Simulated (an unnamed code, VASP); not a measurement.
## One calculation of P, two programs

```xyz
3
Lattice="4.4088 0.0000 0.0000 -2.2044 3.8181 0.0000 0.0000 0.0000 5.0019" Properties=species:S:1:pos:R:3 pbc="T T T"
P     0.9937    0.0000    1.6673
P    -0.4969    0.8606    3.3346
P     1.7075    2.9575    0.0000
```

Alike in both runs: task relaxation of cell and atoms; functional r2SCAN; k mesh 6 × 6 × 4; occupations gaussian, width 0.1 eV; no spin polarisation.

|  | VASP | unnamed code |
| --- | --- | --- |
| version | VASP 6.6.1 | unnamed code |
| potentials or method | VASP PAW PBE potentials, release 64 (P), cutoff 600 eV | scalar-relativistic, plane waves, PAW |
| valence electrons in the cell | 15 | 15 |

|  | VASP | unnamed code | unnamed code less VASP |
| --- | --- | --- | --- |
| gap on the k mesh at the Fermi level, each at its own relaxed structure (eV) | none | none | - |
| relaxed volume (Å³/atom) | 14.41 | 14.46 | +0.049 |
| relaxed cell length with the largest relative difference (Å) | 4.261 | 4.267 | +0.0062 |

VASP's potentials were made for PBE, not for r2SCAN. A gap of «none» marks a metal or a gap that the smearing closes.

Noted on VASP's run: the volume moved by over 15 %.
